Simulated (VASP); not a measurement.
Fe:

```
CELL_PARAMETERS angstrom
-1.44300 1.44300 1.44300
1.44300 -1.44300 1.44300
1.44300 1.44300 -1.44300
ATOMIC_POSITIONS crystal
Fe 0.00000 0.00000 0.00000
```

Program: VASP 6.6.1. Alike in all runs: task single point; level PBEsol; potentials or basis VASP PAW PBE potentials, release 64 (Fe); spin collinear, ferromagnetic start; cell as given; k mesh 14 × 14 × 14; cutoff (eV) 600; smearing fermi-dirac 0.1 eV.

**Question.** Order these runs on this cell by their pressure, lowest first.
A. fixed moment (μB) 4.2
B. fixed moment (μB) 2.8
C. fixed moment (μB) 1.4
D. fixed moment (μB) 2.1

**Answer.** C (-28.6 GPa), D (-20.8 GPa), B (-5.1 GPa), A (55.3 GPa).

Caveats: the PAW data sets were made with another functional, which shifts forces and pressure a little; the total moment is fixed, so each spin has its own Fermi level and the state may be an excited one; the cell stands under tension (at least some runs); the cell stands under pressure (at least some runs).

Cost: 4 timed runs behind this (PBEsol single point) needed 30 to 45 s of wall time each, on one MPI rank of various AMD EPYC and Intel Xeon processors. Launch command: `mpirun -np 1 vasp_std > vasp.out`. The hosts were shared with other jobs, which can slow a run.
